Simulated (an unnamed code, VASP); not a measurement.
## Two plane-wave programs on Ba2Mo

```
Ba Mo
1.0
     5.83550    0.00000    0.00000
    -2.91775    5.05369    0.00000
     0.00000    0.00000    3.10558
Ba Mo
2 1
Direct
  0.33333 0.66667 0.50000
  0.66667 0.33333 0.50000
  0.00000 0.00000 0.00000
```

Alike in both runs: task relaxation of cell and atoms; functional PBE; k mesh 12 × 12 × 14; occupations gaussian, width 0.1 eV; no spin polarisation.

```csv
,VASP,unnamed code
version,VASP 6.6.1,unnamed code
potentials or method,"VASP PAW PBE potentials, release 64 (Ba_sv, Mo_sv)","scalar-relativistic, plane waves, PAW"
plane-wave cutoff (eV),500,420
valence electrons in the cell,34,34
```

VASP gave:

- gap on the k mesh at the Fermi level, each at its own relaxed structure (eV): none
- relaxed volume (Å³/atom): 31.91
- relaxed length of the cell vector where the two differ most in proportion (Å): 3.177

Problem. What did the unnamed code give for the same quantities?

Solution. gap on the k mesh at the Fermi level, each at its own relaxed structure (eV): none; relaxed volume (Å³/atom): 30.52; relaxed length of the cell vector where the two differ most in proportion (Å): 3.112.

A gap of «none» marks a metal or a gap that the smearing closes.

Spin-orbit coupling is off throughout.

How long it took:

- unnamed code: 26 s of wall time on 1 thread of an Intel Xeon 6975P-C (Granite Rapids), started by `dft run input.yaml --threads 1 --pin off --max-ram 2560MiB --backend cpu --events-out ev --progress --plain --runs-dir out`.

Each run was timed once on a host shared with other jobs, which can slow it. The unnamed code's time covers its whole relaxation, of 3 steps. The unnamed code was a development build.
